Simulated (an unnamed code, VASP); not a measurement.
## SnO2: VASP beside the unnamed code

```
CELL_PARAMETERS angstrom
3.06210 0.00000 0.00000
-1.53105 2.65186 0.00000
0.00000 0.00000 28.88642
ATOMIC_POSITIONS crystal
Sn 0.33333 0.66667 0.31157
O 0.66667 0.33333 0.35337
O 0.66667 0.33333 0.26976
```

Alike in both runs: task single point; functional PBE; k mesh 12 × 12 × 1; no spin polarisation.

|  | VASP | unnamed code |
| --- | --- | --- |
| version | VASP 6.6.1 | unnamed code |
| potentials or method | VASP PAW PBE potentials, release 64 (Sn_d, O) | plane waves, PAW |
| plane-wave cutoff (eV) | 520 | 420 |
| occupations | gaussian, width 0.01 eV | fixed |
| valence electrons in the cell | 26 | 26 |

|  | VASP | unnamed code | unnamed code less VASP |
| --- | --- | --- | --- |
| gap on the k mesh at the Fermi level (eV) | 0.64 | 0.67 | +0.035 |
| rms of the force components (eV/Å) | 0.339 | 0.304 | -0.0356 |

Atom by atom the forces differ by 0.036 eV/Å (rms over components).

Cost of the runs:

- unnamed code: 6 s of wall time on 2 threads of an Arm Neoverse V1, started by `dft run input.yaml --threads 2 --pin off --max-ram 2764MiB --backend cpu --events-out ev --progress --plain --runs-dir out`.

Each run was timed once on a host shared with other jobs, which can slow it. A run may also have computed things that aren't shown. The unnamed code was a development build. These times show the scale of the cost.
